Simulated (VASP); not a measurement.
Input of a VASP 6.6.1 run:

Contents of INCAR:

```
ALGO = Normal
EDIFF = 1E-8
ENCUT = 520
GGA = PS
IBRION = 8
ISIF = 2
ISMEAR = -1
LASPH = True
LCHARG = False
LREAL = False
LWAVE = False
NBANDS = 9
NELM = 60
NSW = 1
PREC = Accurate
SIGMA = 0.15
```

KPOINTS

```
k-points
0
Gamma
  21 21 12
```

File POSCAR:

```
Be
1.0
    2.2401597036      0.0000000000      0.0000000000
   -1.1200798518      1.9400352119      0.0000000000
    0.0000000000      0.0000000000      3.5348552733
Be
2
Direct
    0.3333333333      0.6666666667      0.2500000000
    0.6666666667      0.3333333333      0.7500000000
```

Potentials or basis: VASP PAW PBE potentials, release 64 (Be).

Launch:

```bash
$ cat potpaw_PBE.64/Be/POTCAR > POTCAR
$ mpirun -np 1 vasp_std > vasp.out
```

(1) Estimate the highest phonon frequency at Γ.

Results:

(1) 724 cm⁻¹.

Caveat: the cell stands under pressure or tension, which shifts response properties.

The PBEsol phonon run behind this took 2.1 min on one MPI rank of AMD EPYC 9R45 (Zen 5). The host was shared, so the time is rough.
